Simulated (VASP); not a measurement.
ZrS2, 3 atoms in the cell. The cell holds a slab with vacuum, 3 atoms: a = 3.701 Å, b = 3.701 Å, c = 24.260 Å, α = 90.00°, β = 90.00°, γ = 120.00°. 

```yaml
Program: VASP 6.6.1
Task: single point
Functional: PBE
Potentials_or_basis: VASP PAW PBE potentials, release 64 (S, Zr_sv)
Cutoff: 400 eV
k_mesh: 12 × 12 × 1
Occupations: gaussian, width 0.04 eV
Spin: non-collinear spin, zero start, spin-orbit coupling
Starting_moments: "[[0.0, 0.0, 0.0], [0.0, 0.0, 0.0], [0.0, 0.0, 0.0]] μB"
Dipole_correction: yes
Further_INCAR_settings: ALGO = Normal; EDIFF = 1e-06; NBANDS = 37; NELMDL = -8
```

Potentials or basis: VASP PAW PBE potentials, release 64 (S, Zr_sv).

The run is started by

```console
$ cat potpaw_PBE.64/S/POTCAR potpaw_PBE.64/Zr_sv/POTCAR > POTCAR
$ mpirun -np 1 vasp_ncl > vasp.out
```

Hardware: 1 thread of Intel Xeon 8259CL (shared host).

Q: How long does it take, and how much memory?

A: Run time: 21 min on 1 thread of Intel Xeon 8259CL, with other jobs on the host, peak memory 0.89 GiB. Counts: scf iterations 26, k points 31.
